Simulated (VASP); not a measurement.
Set up this calculation in VASP 6.6.1, as the native input.

```
Task                   : relaxation of cell and atoms
Functional             : PBEsol
Potentials or basis    : VASP PAW PBE potentials, release 64 (Fe)
Cutoff                 : 600 eV
k mesh                 : 27 × 27 × 16
Occupations            : gaussian, width 0.1 eV
Spin                   : no spin polarisation
Target pressure        : 18.75 GPa
Dipole correction      : no
Further INCAR settings : ALGO = Normal; EDIFF = 1e-07; IBRION = 2; EDIFFG = -0.004; NSW = 70; ISIF = 3
```

The structure of Fe lies in POSCAR:

```
Fe
1.0
    2.3996767299      0.0000000000      0.0000000000
   -1.1998383650      2.0781810090      0.0000000000
    0.0000000000      0.0000000000      3.7978921407
Fe
2
Direct
    0.3333333333      0.6666666667      0.2500000000
    0.6666666667      0.3333333333      0.7500000000
```

This isn't the form of Fe at room conditions, which is bcc.

The input as run:

INCAR

```
SYSTEM = Fe
ALGO = Normal
EDIFF = 1E-7
EDIFFG = -0.004
ENCUT = 600
GGA = PS
GGA_COMPAT = .FALSE.
IBRION = 2
ISIF = 3
ISMEAR = 0
LASPH = .TRUE.
LCHARG = .FALSE.
LREAL = .FALSE.
LWAVE = .FALSE.
NELM = 120
NELMIN = 4
NSW = 70
PREC = Accurate
PSTRESS = 187.5
SIGMA = 0.1
```

KPOINTS

```
k-points
0
G
  27 27 16
  0 0 0
```

Potentials or basis: VASP PAW PBE potentials, release 64 (Fe).

Run with:

```console
$ cat potpaw_PBE.64/Fe/POTCAR > POTCAR
$ mpirun -np 1 vasp_std > vasp.out
```

It gave:

| Item | Value |
| --- | --- |
| Relaxed volume | 9.31 Å³/atom |
| Relaxed cell | a = 2.386 Å, b = 2.386 Å, c = 3.775 Å, α = 90.00°, β = 90.00°, γ = 120.00° |
| Space group after relaxing (to 0.1 Å) | P6_3/mmc (No. 194) |
| Energy change on relaxing (the run minimises the enthalpy) | +15.7 meV/atom |
| Ionic steps | 6 |
| Pressure after relaxing | 18.7 GPa |
| Band gap on the k mesh | zero (bands 8 and 9 overlap by 2.21 eV) |

Caveat: the cell is relaxed towards a set pressure, so the run minimises the enthalpy, not the energy; the PAW data sets were made with another functional, which shifts forces and pressure a little; the run has no spin polarisation.

Run time: 9.1 min on 1 thread of Oxide Virtual Turin-like Processor, on a shared host, peak memory 0.26 GiB.
